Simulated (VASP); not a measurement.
Ga, 2 atoms in the cell. It takes space group P6_3/mmc (No. 194, hexagonal). The conventional cell has a = 2.998 Å, b = 2.998 Å, c = 4.898 Å, α = 90.00°, β = 90.00°, γ = 120.00°. Within 3.9 Å of Ga (site symmetry -6m2) lie 12 Ga at 3.00 Å. This isn't the form of Ga at room conditions, which is orthorhombic.

| Item | Value |
| --- | --- |
| Program | VASP 6.6.1 |
| Task | single point |
| Functional | PBE |
| Potentials or basis | VASP PAW PBE potentials, release 64 (Ga_d) |
| Cutoff | 500 eV |
| k mesh | 8 × 8 × 4 |
| Occupations | gaussian, width 0.05 eV |
| Spin | no spin polarisation |
| Dipole correction | no |
| Further INCAR settings | ALGO = Normal; EDIFF = 1e-06; NBANDS = 20 |

Potentials or basis: VASP PAW PBE potentials, release 64 (Ga_d).

Launch:

```console
$ cat potpaw_PBE.64/Ga_d/POTCAR > POTCAR
$ mpirun -np 1 vasp_std > vasp.out
```

Hardware: 1 thread of Intel Xeon 8481C, with other jobs on the host.

Q: Estimate the wall time of this run.

A: Run time: 8.3 s on 1 thread of Intel Xeon 8481C (shared host), peak memory 0.16 GiB. Counts: scf iterations 11, k points 30.
